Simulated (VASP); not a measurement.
Here is a VASP 6.6.1 calculation.

File INCAR:

```
ALGO = Normal
EDIFF = 1E-6
ENCUT = 600
GGA = PE
GGA_COMPAT = F
ISIF = 2
ISMEAR = 0
LASPH = T
LCHARG = F
LREAL = F
LWAVE = F
NBANDS = 51
NELM = 120
PREC = Accurate
SIGMA = 0.2
```

File KPOINTS:

```
k-points
0
Gamma
  3 3 3
```

Contents of POSCAR:

```
W2C3
1.0
    4.6915148479      0.0000000000      0.0000000000
    0.0000000000      4.6915148479      0.0000000000
    0.0000000000      0.0000000000      4.6915148479
W C
4 6
Direct
    0.7500000000      0.7500000000      0.7500000000
    0.2500000000      0.2500000000      0.7500000000
    0.2500000000      0.7500000000      0.2500000000
    0.7500000000      0.2500000000      0.2500000000
    0.0000000000      0.0000000000      0.0000000000
    0.5000000000      0.5000000000      0.5000000000
    0.2500000000      0.2500000000      0.2500000000
    0.7500000000      0.7500000000      0.2500000000
    0.7500000000      0.2500000000      0.7500000000
    0.2500000000      0.7500000000      0.7500000000
```

Potentials or basis: VASP PAW PBE potentials, release 64 (W_sv, C).

Run with:

```bash
$ cat potpaw_PBE.64/W_sv/POTCAR potpaw_PBE.64/C/POTCAR > POTCAR
$ mpirun -np 1 vasp_std > vasp.out
```

(1) Predict the pressure.

(2) What does it give for the band gap on the k mesh?

## Answers

(1) 0.6 GPa.

(2) zero (filled and empty bands touch).

Caveat: the k points lie up to 0.45 Å⁻¹ apart; spin-orbit coupling is left out, which moves the levels of the heavy elements.

The PBE single point behind this (10 atoms in its input) took 42 s on one MPI rank of Intel Xeon 8481C. The host was shared, so the time is rough.
